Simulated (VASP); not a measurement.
# WS2 (Tungstenite) (P6_3/mmc) in VASP: further runs, part 2 of 2

VASP 6.6.1. Earlier steps stand in the parts before.

## 4. Relaxation of cell and atoms, RPBE

Contents of INCAR:

```
  ALGO = Normal
  EDIFF = 1E-7
  EDIFFG = -0.01
  ENCUT = 600
  GGA = RP
  IBRION = 2
  ISIF = 3
  ISMEAR = -1
  LASPH = True
  LCHARG = False
  LREAL = False
  LWAVE = False
  NELM = 80
  NSW = 60
  PREC = Accurate
  SIGMA = 0.05
```

Contents of KPOINTS:

```
k-points
0
Gamma
  10 10 3
```

Contents of POSCAR:

```
WS2
1.0
    3.1800000000      0.0000000000      0.0000000000
   -1.5900000000      2.7539607840      0.0000000000
    0.0000000000      0.0000000000     12.5000000000
W S
2 4
Direct
    0.6666666667      0.3333333333      0.7500000000
    0.3333333333      0.6666666667      0.2500000000
    0.6666666667      0.3333333333      0.3750000000
    0.3333333333      0.6666666667      0.8750000000
    0.6666666667      0.3333333333      0.1250000000
    0.3333333333      0.6666666667      0.6250000000
```

Potentials or basis: VASP PAW PBE potentials, release 64 (W_sv, S).

The run is started by

```console
cat potpaw_PBE.64/W_sv/POTCAR potpaw_PBE.64/S/POTCAR > POTCAR
mpirun -np 1 vasp_std > vasp.out
```

OUTCAR:

```text
EDIFF = 1E-7
   EDIFFG = -0.01
   ENCUT = 600
   GGA = RP
   IBRION = 2
   ISIF = 3
   ISMEAR = -1
   LASPH = True
   LREAL = False
   NELM = 80
   NSW = 60
   PREC = Accurate

 ion  position               nearest neighbor table
   1  0.667  0.333  0.750-   4 2.41   6 2.41   4 2.41   6 2.41   4 2.41   6 2.41
   2  0.333  0.667  0.250-   3 2.41   5 2.41   3 2.41   5 2.41   3 2.41   5 2.41
   3  0.667  0.333  0.375-   2 2.41   2 2.41   2 2.41
   4  0.333  0.667  0.875-   1 2.41   1 2.41   1 2.41
   5  0.667  0.333  0.125-   2 2.41   2 2.41   2 2.41
   6  0.333  0.667  0.625-   1 2.41   1 2.41   1 2.41

  LATTYP: Found a hexagonal cell.
 ALAT       =     3.1800000000
 C/A-ratio  =     3.9308176101

  Lattice vectors:

 A1 = (   3.1800000000,   0.0000000000,   0.0000000000)
 A2 = (  -1.5900000000,   2.7539607840,   0.0000000000)
 A3 = (   0.0000000000,   0.0000000000,  12.5000000000)

Analysis of symmetry for initial positions (statically):
=====================================================================
 Subroutine PRICEL returns:
 Original cell was already a primitive cell.

 Routine SETGRP: Setting up the symmetry group for a
 hexagonal supercell.

 Subroutine GETGRP returns: Found 24 space group operations
 (whereof 12 operations were pure point group operations)
 out of a pool of 24 trial point group operations.

The static configuration has the point symmetry D_3d.
 The point group associated with its full space group is D_6h.

Analysis of symmetry for dynamics (positions and initial velocities):
=====================================================================
 Subroutine PRICEL returns:
 Original cell was already a primitive cell.

 Routine SETGRP: Setting up the symmetry group for a
 hexagonal supercell.

 Subroutine GETGRP returns: Found 24 space group operations
 (whereof 12 operations were pure point group operations)
 out of a pool of 24 trial point group operations.

The dynamic configuration has the point symmetry D_3d.
[... 121 lines left out ...]
   EMIN   =  10.00;   EMAX   =-10.00  energy-range for DOS
   EFERMI =   0.00;   METHOD = LEGACY
   ISMEAR =    -1;   SIGMA  =   0.05  broadening in eV -4-tet -1-fermi 0-gaus
   EFERMI_NEDOS =   21; number of points for ismear=-14 and -15
   IALGO  =     38    algorithm
   IMIX   =      4    mixing-type and parameters
     AMIX     =   0.40;   BMIX     =  1.00
     AMIX_MAG =   1.60;   BMIX_MAG =  1.00
  volume/ion in A,a.u.               =      18.24       123.12
  Fermi-wavevector in a.u.,A,eV,Ry     =   1.277353  2.413847 22.199688  1.631631
  Thomas-Fermi vector in A             =   2.409958
   LORBIT       =      0    0 simple, 1 ext, 2 COOP (PROOUT), +10 PAW based schemes
   GGA     = RP    functional components
   LHFCALC =     F    Hartree Fock is set to
   AEXX    =    0.0000 exact exchange contribution
   IVDW    =     0    specifies the selected vdW correction
   LEPSILON=     F    determine dielectric tensor
   LRPA    =     F    only Hartree local field effects (RPA)
 conjugate gradient relaxation of ions
 non-spin polarized calculation
  energy-cutoff  :      600.00
  volume of cell :      109.47
 maximum number of plane-waves:      3691
 NGX is ok and might be reduce to    28
   NGX = 13   NGY = 13   NGZ = 49

--------------------------------------- Ionic step        1  -------------------------------------------

 number of electron      51.9999998 magnetization

 Free energy of the ion-electron system (eV)
  ---------------------------------------------------
  ext. energy  EPLUGINS =         0.00000000
  ---------------------------------------------------
  free energy    TOTEN  =       -44.74118539 eV

  energy without entropy =      -44.74118515  energy(sigma->0) =      -44.74118527

------------------------ aborting loop because EDIFF is reached ----------------------------------------

  FORCE on cell =-STRESS in cart. coord.  units (eV):
  Direction    XX          YY          ZZ          XY          YZ          ZX
  --------------------------------------------------------------------------------------
  -------------------------------------------------------------------------------------
  Total        2.8996584      2.8996584      4.2143888     -0.0000000     -0.0000000      0.0000000
  in kB       42.4387454     42.4387454     61.6808430     -0.0000000     -0.0000000      0.0000000
  external PRESSURE =      48.8527779 kB  Pullay stress =       0.0000000 kB
[... 1752 lines left out ...]
     30       7.1429      0.00000
     31       7.9722      0.00000

 [... further k-points ...]

[... ionic steps 4 to 42 ...]

--------------------------------------- Ionic step       43  -------------------------------------------

 number of electron      51.9999997 magnetization

------------------------ aborting loop because EDIFF is reached ----------------------------------------
[... 75 lines left out ...]
--------------------------------------- Ionic step       45  -------------------------------------------

 number of electron      51.9999992 magnetization

 Free energy of the ion-electron system (eV)
  ---------------------------------------------------
  ext. energy  EPLUGINS =         0.00000000
  ---------------------------------------------------
  free energy    TOTEN  =       -45.00235262 eV

  energy without entropy =      -45.00235262  energy(sigma->0) =      -45.00235262

 E-fermi :   4.8719     XC(G=0):  -8.8876

 val. band max:        4.0343374468   @ k =   0.0000   0.0000   0.0000
 cond. band min:       5.8460756916   @ k =   0.3000   0.3000   0.0000
 fundamental gap:      1.8117382448
 Fermi energy:         4.8719071383
[... 849 lines left out ...]
  FREE ENERGIE OF THE ION-ELECTRON SYSTEM (eV)
  ---------------------------------------------------
  free  energy   TOTEN  =       -45.0023526238 eV

  energy  without entropy=      -45.0023526218  energy(sigma->0) =      -45.00235262

 reached required accuracy - stopping structural energy minimisation
```

Wall time 40 min (1 thread of Intel Xeon 6975P-C (Granite Rapids), shared host); peak memory 0.33 GiB.

Results:

```yaml
Free_energy: -45.0024 eV
Relaxed_volume: 23.43 Å³/atom
Relaxed_cell: a = 3.209 Å, b = 3.209 Å, c = 15.765 Å, α = 90.00°, β = 90.00°, γ = 120.00°
Space_group_after_relaxing_to_0.05_Å: P6_3/mmc (No. 194)
Energy_gained_by_relaxing: 43.5 meV/atom
Ionic_steps: 45
Pressure_after_relaxing: 0.0 GPa
Largest_force_after_relaxing: 0.010 eV/Å
Band_gap_on_the_k_mesh: 1.81 eV, indirect (least direct gap 2.08 eV)
```

Forces in eV/Å, atoms in the order of the input:
```
W    0.000  0.000  0.000
W    0.000  0.000  0.000
S    0.000  0.000 -0.010
S    0.000  0.000 -0.010
S    0.000  0.000  0.010
S    0.000  0.000  0.010
```

The path:
```
step  energy change (eV)  largest force (eV/Å)  pressure (GPa)  volume (Å³)
   1              0.0000                0.2006            4.89       109.47
   3             -0.0477                0.3837            0.14       112.55
   5             -0.1110                0.0429           -0.29       117.27
   7             -0.1150                0.1388           -0.19       119.15
   9             -0.1541                0.0599           -0.49       121.24
  11             -0.2413                0.1654           -0.88       130.47
  13             -0.2502                0.1280            1.23       132.41
  15             -0.2541                0.0046            0.28       133.07
  17             -0.2558                0.0168           -0.05       134.73
  19             -0.2567                0.0457           -0.36       135.70
  21             -0.2577                0.1331           -0.18       138.21
  23             -0.2593                0.0072            0.30       137.06
  25             -0.2597                0.0011            0.13       137.33
  27             -0.2599                0.0189           -0.10       137.86
  29             -0.2600                0.0147           -0.03       137.81
  31             -0.2600                0.0207            0.01       137.83
  33             -0.2601                0.0013            0.13       137.91
  35             -0.2601                0.0090            0.17       137.94
  37             -0.2602                0.0099            0.16       138.06
  39             -0.2605                0.0142            0.10       138.61
  41             -0.2607                0.0230            0.00       139.63
  43             -0.2610                0.0225           -0.17       140.39
  45             -0.2612                0.0100            0.01       140.61
```

Final structure:
```xyz
6
Lattice="3.2092 0.0000 0.0000 -1.6046 2.7792 0.0000 0.0000 0.0000 15.7651" Properties=species:S:1:pos:R:3 pbc="T T T"
W     1.6046    0.9264   11.8238
W     0.0000    1.8528    3.9413
S     1.6046    0.9264    5.5142
S     0.0000    1.8528   13.3968
S     1.6046    0.9264    2.3684
S     0.0000    1.8528   10.2509
```

Caveat: the volume moved by over 15 % at a fixed basis, so the end points are rough; the PAW data sets were made with another functional, which shifts forces and pressure a little; spin-orbit coupling is left out, which moves the levels of the heavy elements; this functional lacks dispersion, which binds the layers, so the pressure and a relaxed spacing across them are unreliable; the volume moved by +28 % from the deposited cell, more than functionals usually miss.

## 5. Overview

| task | cell | cutoff (eV) | gap on the mesh (eV) | pressure (GPa) | largest force (eV/Å) |
| --- | --- | --- | --- | --- | --- |
| single point | a = 3.180, b = 3.180, c = 12.500 Å, angles 90.0, 90.0, 120.0°, 6 atoms | 520 | 1.19 | 4.8 | 0.20 |
| single point | a = 3.211, b = 3.211, c = 16.198 Å, angles 90.0, 90.0, 120.0°, 6 atoms | 520 | 1.83 | -0.1 | 0.01 |
| relaxation of cell and atoms | relaxed from a = 3.180, b = 3.180, c = 12.500 Å, angles 90.0, 90.0, 120.0°, 6 atoms | 600 | 1.81 | 0.0 | 0.01 |

Alike in all rows: level RPBE; potentials or basis VASP PAW PBE potentials, release 64 (W_sv, S); no spin polarisation; k mesh 10 × 10 × 3; smearing fermi-dirac 0.05 eV.

Caveats: the PAW data sets were made with another functional, which shifts forces and pressure a little; spin-orbit coupling is left out, which moves the levels of the heavy elements; this functional lacks dispersion, which binds the layers, so the pressure and a relaxed spacing across them are unreliable; the volume moved by over 15 % at a fixed basis, so the end points are rough (some runs); the volume moved by +28 % from the deposited cell, more than functionals usually miss (some runs).

Total energies depend on the potentials used, so only differences within one code and one set of settings carry meaning.
